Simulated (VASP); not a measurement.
# Sb (I4/mmm) in VASP: notebook

Sb is run at these levels: PBEsol; tasks: electric field gradients.

Program: VASP 6.6.1. These are calculated values, not measurements. Logs are shortened: lines on timing, memory, paths and dates and some standing lists are left out, and cuts for length are marked.

## Step 1: The cell of the first run

Symmetry: I4/mmm, No. 139, tetragonal system. Conventional cell: a = 3.292 Å, b = 3.292 Å, c = 4.610 Å, α = 90.00°, β = 90.00°, γ = 90.00°. Sb (site symmetry 4/mmm) has 12 Sb at 3.28 to 3.29 Å within 4.3 Å.

## Step 2: Electric field gradients, PBEsol (equal xx and yy strain of +1 %)

INCAR reads:

```
ALGO     = Normal         # electronic algorithm
EDIFF    = 1E-8           # SCF threshold, eV
ENCUT    = 400            # plane-wave cutoff, eV
GGA      = PS             # functional
GGA_COMPAT= False        
ISIF     = 2              # what is computed and relaxed
ISMEAR   = -1             # smearing method
LASPH    = True           # aspherical terms in the spheres
LCHARG   = False          # write CHGCAR
LEFG     = True         
LREAL    = False          # projectors in reciprocal space
LWAVE    = False          # write WAVECAR
NBANDS   = 8              # bands
NELM     = 120            # most SCF steps
PREC     = Accurate       # precision mode
SIGMA    = 0.05           # smearing width, eV
```

KPOINTS reads:

```
k-points
0
Gamma
  12 12 12
```

POSCAR reads:

```
Sb
1.0
    0.0000000000      2.3280500000      2.3050000000
    2.3280500000      0.0000000000      2.3050000000
    2.3280500000      2.3280500000      0.0000000000
Sb
1
Direct
    0.0000000000      0.0000000000      0.0000000000
```

Potentials or basis: VASP PAW PBE potentials, release 64 (Sb).

Launch:

```
cat potpaw_PBE.64/Sb/POTCAR > POTCAR
mpirun -np 1 vasp_std > vasp.out
```

OUTCAR:

```text
EDIFF = 1E-8
   ENCUT = 400
   GGA = PS
   ISIF = 2
   ISMEAR = -1
   LASPH = True
   LREAL = False
   NELM = 120
   PREC = Accurate

 ion  position               nearest neighbor table
   1  0.000  0.000  0.000-

  LATTYP: Found a body centered tetragonal cell.
 ALAT       =     3.2923598839
 C/A-ratio  =     1.4002114479

  Lattice vectors:

 A1 = (   0.0000000000,  -2.3280500000,  -2.3050000000)
 A2 = (   0.0000000000,   2.3280500000,  -2.3050000000)
 A3 = (   2.3280500000,   0.0000000000,   2.3050000000)

Analysis of symmetry for initial positions (statically):
=====================================================================
 Subroutine PRICEL returns:
 Original cell was already a primitive cell.

 Routine SETGRP: Setting up the symmetry group for a
 body centered tetragonal supercell.

 Subroutine GETGRP returns: Found 16 space group operations
 (whereof 16 operations were pure point group operations)
 out of a pool of 16 trial point group operations.

The static configuration has the point symmetry D_4h.

Analysis of symmetry for dynamics (positions and initial velocities):
=====================================================================
 Subroutine PRICEL returns:
 Original cell was already a primitive cell.

 Routine SETGRP: Setting up the symmetry group for a
 body centered tetragonal supercell.

 Subroutine GETGRP returns: Found 16 space group operations
 (whereof 16 operations were pure point group operations)
 out of a pool of 16 trial point group operations.

The dynamic configuration has the point symmetry D_4h.

 Subroutine INISYM returns: Found 16 space group operations
 (whereof 16 operations are pure point group operations),
 and found     1 'primitive' translations

----------------------------------------------------------------------------------------

                                     Primitive cell

  volume of cell :      24.9854

  direct lattice vectors                    reciprocal lattice vectors
     0.000000000  2.328050000  2.305000000    -0.214772020  0.214772020  0.216919740
     2.328050000  0.000000000  2.305000000     0.214772020 -0.214772020  0.216919740
     2.328050000  2.328050000  0.000000000     0.214772020  0.214772020 -0.216919740

  length of vectors
     3.276101617  3.276101617  3.292359884     0.373240156  0.373240156  0.373240156

  position of ions in fractional coordinates (direct lattice)
     0.000000000  0.000000000  0.000000000

  ion indices of the primitive-cell ions
   primitive index   ion index
                 1           1

----------------------------------------------------------------------------------------

 KPOINTS: k-points

Automatic generation of k-mesh.
 Grid dimensions read from file:
 generate k-points for:   12   12   12

 Generating k-lattice:

  Cartesian coordinates                     Fractional coordinates (reciprocal lattice)
    -0.017897668  0.017897668  0.018076645     0.083333333  0.000000000  0.000000000
     0.017897668 -0.017897668  0.018076645     0.000000000  0.083333333  0.000000000
     0.017897668  0.017897668 -0.018076645     0.000000000  0.000000000  0.083333333

  Length of vectors
     0.031103346  0.031103346  0.031103346

  Shift w.r.t. Gamma in fractional coordinates (k-lattice)
     0.000000000  0.000000000  0.000000000

 Subroutine IBZKPT returns following result:
 ===========================================

 Found    163 irreducible k-points:

 Following reciprocal coordinates:
            Coordinates               Weight
  0.000000  0.000000  0.000000      1.000000
  0.083333 -0.000000  0.000000      8.000000
  0.166667  0.000000  0.000000      8.000000
  0.250000 -0.000000  0.000000      8.000000
  0.333333  0.000000  0.000000      8.000000
  0.416667 -0.000000  0.000000      8.000000
[... 16 lines left out ...]
  0.500000  0.166667  0.000000      8.000000
 -0.416667  0.166667  0.000000      8.000000
 [... further k-points ...]
   k-points           NKPTS =    163   k-points in BZ     NKDIM =    163   number of bands    NBANDS=      8
   number of dos      NEDOS =    301   number of ions     NIONS =      1
   total plane-waves  NPLWV =  13824
   dimension x,y,z NGX =    24 NGY =   24 NGZ =   24
   dimension x,y,z NGXF=    48 NGYF=   48 NGZF=   48
   ions per type =               1
   NGX,Y,Z   is equivalent  to a cutoff of  12.18, 12.18, 12.12 a.u.
   NGXF,Y,Z  is equivalent  to a cutoff of  24.36, 24.36, 24.24 a.u.
 SYSTEM =  unknown system
   PREC   = accura    normal or accurate (medium, high low for compatibility)
   ISTART =      0    job   : 0-new  1-cont  2-samecut
   ICHARG =      2    charge: 1-file 2-atom 10-const
   ISPIN  =      1    spin polarized calculation?
   LNONCOLLINEAR =      F non collinear calculations
   LSORBIT =      F    spin-orbit coupling
   LASPH  =      T    aspherical Exc in radial PAW
   ENCUT  =  400.0 eV  29.40 Ry    5.42 a.u.   5.34  5.34  5.37*2*pi/ulx,y,z
   NELM   =    120;   NELMIN=  2; NELMDL= -5     # of ELM steps
   EDIFF  = 0.1E-07   stopping-criterion for ELM
   LREAL  =      F    real-space projection
   EDIFFG = 0.1E-06   stopping-criterion for IOM
   NSW    =      0    number of steps for IOM
   IBRION =     -1    ionic relax: 0-MD 1-quasi-New 2-CG
   NFREE  =      0    steps in history (QN), initial steepest desc. (CG)
   ISIF   =      2    stress and relaxation
   ISYM   =      2    0-nonsym 1-usesym 2-fastsym
   POTIM  = 0.5000    time-step for ionic-motion
   TEBEG  =    0.0;   TEEND  =   0.0 temperature during run
   PSTRESS=    0.0 pullay stress
   NELECT =       5.0000    total number of electrons
   NUPDOWN=      -1.0000    fix difference up-down
   EMIN   =  10.00;   EMAX   =-10.00  energy-range for DOS
   EFERMI =   0.00;   METHOD = LEGACY
   ISMEAR =    -1;   SIGMA  =   0.05  broadening in eV -4-tet -1-fermi 0-gaus
   EFERMI_NEDOS =   21; number of points for ismear=-14 and -15
   IALGO  =     38    algorithm
   IMIX   =      4    mixing-type and parameters
     AMIX     =   0.40;   BMIX     =  1.00
     AMIX_MAG =   1.60;   BMIX_MAG =  1.00
  volume/ion in A,a.u.               =      24.99       168.61
  Fermi-wavevector in a.u.,A,eV,Ry     =   0.957568  1.809541 12.475680  0.916937
  Thomas-Fermi vector in A             =   2.086598
   LORBIT       =      0    0 simple, 1 ext, 2 COOP (PROOUT), +10 PAW based schemes
   GGA     = PS    functional components
   LHFCALC =     F    Hartree Fock is set to
   AEXX    =    0.0000 exact exchange contribution
   IVDW    =     0    specifies the selected vdW correction
   LEPSILON=     F    determine dielectric tensor
   LRPA    =     F    only Hartree local field effects (RPA)
 non-spin polarized calculation
  energy-cutoff  :      400.00
  volume of cell :       24.99
 maximum number of plane-waves:       471
 NGX is ok and might be reduce to    24

 number of electron       5.0000000 magnetization

 Free energy of the ion-electron system (eV)
  ---------------------------------------------------
  ext. energy  EPLUGINS =         0.00000000
  ---------------------------------------------------
  free energy    TOTEN  =        -4.28378022 eV

  energy without entropy =       -4.27688594  energy(sigma->0) =       -4.28033308

 E-fermi :   9.4360     XC(G=0): -10.6602

 val. band max:        9.4353079141   @ k =  -0.0833   0.4167   0.3333
 cond. band min:       9.4368209873   @ k =   0.4167   0.3333   0.0000
 fundamental gap:      0.0015130733
 Fermi energy:         9.4359558472

 k-point     1 :       0.0000    0.0000    0.0000
  band No.  band energies     occupation
      1      -4.1646      2.00000
      2      15.2618      0.00000
      3      15.2702      0.00000
      4      15.2702      0.00000
      5      19.6108      0.00000
      6      19.6108      0.00000
      7      19.6289      0.00000
      8      19.6719      0.00000

 k-point     2 :       0.0833   -0.0000    0.0000
  band No.  band energies     occupation
      1      -4.0170      2.00000
      2      13.8649      0.00000
      3      15.0508      0.00000
      4      15.0651      0.00000
      5      18.5881      0.00000
      6      19.9479      0.00000
      7      19.9811      0.00000
      8      21.5921      0.00000
[... 221 lines left out ...]
 k-point    23 :       0.5000    0.1667    0.0000
  band No.  band energies     occupation
      1       0.1559      2.00000
      2       4.0579      2.00000
      3      10.5457      0.00000
      4      11.9476      0.00000
      5      15.8497      0.00000
      6      20.7398      0.00000
      7      20.8059      0.00000
      8      23.0450      0.00000

 k-point    24 :      -0.4167    0.1667    0.0000
  band No.  band energies     occupation
      1       0.3794      2.00000
      2       3.7583      2.00000
      3      10.0443      0.00001
      4      12.3789      0.00000
      5      16.1651      0.00000
      6      20.3057      0.00000
      7      20.5937      0.00000
      8      23.9238      0.00000

 [... further k-points ...]

------------------------ aborting loop because EDIFF is reached ----------------------------------------

  FORCE on cell =-STRESS in cart. coord.  units (eV):
  Direction    XX          YY          ZZ          XY          YZ          ZX
  --------------------------------------------------------------------------------------
  -------------------------------------------------------------------------------------
  Total        0.5646116      0.5646116      0.5329468      0.0000000      0.0000000      0.0000000
  in kB       36.2055252     36.2055252     34.1750305      0.0000000      0.0000000      0.0000000
  external PRESSURE =      35.5286936 kB  Pullay stress =       0.0000000 kB

 VOLUME and BASIS-vectors are now :
 -----------------------------------------------------------------------------
  energy-cutoff  :      400.00
  volume of cell :       24.99
      direct lattice vectors                 reciprocal lattice vectors
     0.000000000  2.328050000  2.305000000    -0.214772020  0.214772020  0.216919740
     2.328050000  0.000000000  2.305000000     0.214772020 -0.214772020  0.216919740
     2.328050000  2.328050000  0.000000000     0.214772020  0.214772020 -0.216919740

 POSITION                                       TOTAL-FORCE (eV/Angst)
 -----------------------------------------------------------------------------------
      0.00000      0.00000      0.00000         0.000000      0.000000      0.000000
 -----------------------------------------------------------------------------------
    total drift:                                0.000000     -0.000000     -0.000000

  FREE ENERGIE OF THE ION-ELECTRON SYSTEM (eV)
  ---------------------------------------------------
  free  energy   TOTEN  =        -4.2837802226 eV

  energy  without entropy=       -4.2768859439  energy(sigma->0) =       -4.28033308

 Electric field gradients (V/A^2)
---------------------------------------------------------------------
 ion       V_xx      V_yy      V_zz      V_xy      V_xz      V_yz
---------------------------------------------------------------------
   1       2.261     2.261    -4.523    -0.000    -0.000    -0.000
---------------------------------------------------------------------

 Electric field gradients after diagonalization (V/A^2)
 (convention: |V_zz| > |V_xx| > |V_yy|)
----------------------------------------------------------------------
 ion       V_xx      V_yy      V_zz     asymmetry (V_yy - V_xx)/ V_zz
----------------------------------------------------------------------
   1       2.261     2.261    -4.523       0.000
----------------------------------------------------------------------

           NMR quadrupolar parameters

 Cq : quadrupolar parameter    Cq=e*Q*V_zz/h
 eta: asymmetry parameters     (V_yy - V_xx)/ V_zz
 Q  : nuclear electric quadrupole moment in mb (millibarn)
----------------------------------------------------------------------
 ion       Cq(MHz)       eta       Q (mb)
----------------------------------------------------------------------
   1      -0.011       0.000       1.000
----------------------------------------------------------------------
```

Run time: 14 s. Hardware: 1 thread of Intel Xeon 8481C, shared host; peak memory 0.15 GiB.

Results:

- Free energy: -4.2838 eV
- Pressure: 3.6 GPa
- Band gap on the k mesh: zero (an odd number of electrons rules out a gap without spin polarisation)
- Largest electric field gradient by atom: Sb -4.5 V/Å²

Stress tensor (GPa, compression positive):
```
3.62 0.00 0.00
0.00 3.62 0.00
0.00 0.00 3.42
```

Levels at points of the mesh, in eV from the Fermi level:
| k point | band 1 | band 2 | band 3 | band 4 | band 5 | band 6 | band 7 |
| --- | --- | --- | --- | --- | --- | --- | --- |
| (0.00, 0.00, 0.00) | -13.60 | 5.83 | 5.83 | 5.83 | 10.17 | 10.17 | 10.19 |
| (0.50, 0.00, 0.00) | -9.41 | -6.37 | 3.86 | 4.03 | 8.62 | 9.19 | 9.37 |
| (0.50, 0.50, 0.00) | -7.47 | -5.34 | 0.25 | 0.25 | 4.06 | 4.47 | 18.04 |
| (0.50, 0.00, 0.50) | -7.61 | -5.42 | 0.34 | 0.42 | 4.20 | 4.57 | 18.08 |

Electric field gradients, principal values (V/Å²):
```tsv
atom	least	middle	greatest (by size)
1 Sb	2.261	2.261	-4.523
```

Caveat: the cell differs from its parent crystal (equal xx and yy strain of +1 %); the cell stands under pressure; without QUAD_EFG the Cq values of the log hold for a quadrupole moment of 1 mb, not for the nuclei; the PAW data sets were made with another functional, which shifts forces and pressure a little; spin-orbit coupling is left out, which moves the levels of the heavy elements; an odd number of electrons without spin polarisation forces a metal; a magnetic or distorted state may lie lower.

[end of part 1 of 3]

The gap in the log of VASP goes by the Fermi energy; the results here count the filled bands.